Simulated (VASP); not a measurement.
SnC3, 4 atoms in the cell. Symmetry: P-4m2, No. 115, tetragonal system. The conventional cell has a = 2.979 Å, b = 2.979 Å, c = 4.644 Å, α = 90.00°, β = 90.00°, γ = 90.00°. Within 2.3 Å of C (site symmetry 2mm) lie 2 C at 1.71 Å and 2 Sn at 2.11 Å. C (site symmetry -4m2) has 4 C at 1.71 Å within 2.3 Å. Sn (site symmetry -4m2) has 4 C at 2.11 Å within 2.8 Å. 

* Program: VASP 6.6.1
* Task: G0W0 quasiparticle levels
* Functional: PBE
* Potentials or basis: VASP PAW PBE potentials, release 64 (C_GW, Sn_d_GW)
* Cutoff: 500 eV
* k mesh: 4 × 4 × 4
* Occupations: gaussian, width 0.01 eV
* Spin: no spin polarisation
* Dipole correction: no
* GW scheme: G0W0
* GW iterations: 1
* Cutoff of the response function: 60
* Frequency points: 48
* Empty bands: 30
* Further INCAR settings: ALGO = EVGW0; EDIFF = 1e-08; NBANDS = 43

Potentials or basis: VASP PAW PBE potentials, release 64 (C_GW, Sn_d_GW).

Launch:

```bash
$ cat potpaw_PBE.64/C_GW/POTCAR potpaw_PBE.64/Sn_d_GW/POTCAR > POTCAR
$ cp INCAR.step1 INCAR
$ mpirun -np 1 vasp_std > vasp.out
$ cp INCAR.step2 INCAR
$ mpirun -np 1 vasp_std > vasp.out
$ cp INCAR.step3 INCAR
$ mpirun -np 1 vasp_std > vasp.out
```

Hardware: 1 thread of Intel(R) Xeon(R) Platinum 8559C (Emerald Rapids) (shared host).

Question: Estimate the wall time of this run.

Answer: Wall time 3 min on 1 thread of Intel(R) Xeon(R) Platinum 8559C (Emerald Rapids) (shared host), peak memory 0.57 GiB. Counts: k points 18.
